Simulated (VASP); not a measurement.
Co: single point with LDA

Co:

```
Co
1.0
     2.42738    0.00000    0.00000
    -1.21369    2.10217    0.00000
     0.00000    0.00000    3.92305
Co
2
Direct
  0.33333 0.66667 0.25000
  0.66667 0.33333 0.75000
```

* Program: VASP 6.6.1
* Task: single point
* Functional: LDA
* Potentials or basis: VASP PAW LDA potentials, release 64 (Co_sv)
* Cutoff: 690 eV
* k mesh: 15 × 15 × 8
* Occupations: fermi-dirac, width 0.05 eV
* Spin: collinear spin, ferromagnetic start
* Starting moments: [1.558, 1.558] μB
* Dipole correction: no
* Further INCAR settings: ALGO = Normal; EDIFF = 1e-06; NBANDS = 28

```
Pressure                                              : -1.3 GPa
Net moment                                            : 2.99 μB per cell
Site moments                                          : Co +1.52 μB
Valence electrons inside the program's atomic spheres : Co 15.14
```

Stress tensor (GPa, compression positive):
```
-0.97  0.00  0.00
 0.00 -0.97  0.00
 0.00  0.00 -1.90
```

Levels at points of the mesh, in eV from the Fermi level:
Spin up:
| k point | band 16 | band 17 | band 18 | band 19 | band 20 | band 21 |
| --- | --- | --- | --- | --- | --- | --- |
| (0.00, 0.00, 0.00) | -1.78 | -1.78 | -0.50 | -0.50 | -0.16 | 7.18 |
| (0.00, 0.00, 0.50) | -2.63 | -0.86 | -0.86 | -0.86 | -0.86 | 15.94 |
Spin down:
```
           k point  band 13  band 14  band 15  band 16  band 17  band 18
(0.00, 0.00, 0.00)    -1.18    -0.77    -0.77    -0.30    -0.30     0.01
(0.00, 0.00, 0.50)    -1.26    -1.26    -1.26    -1.26     0.70     0.70
```

Wall time 5.1 min on 1 thread of AMD EPYC 7R43 64-Core Processor (Zen 3), with other jobs on the host, peak memory 0.22 GiB.
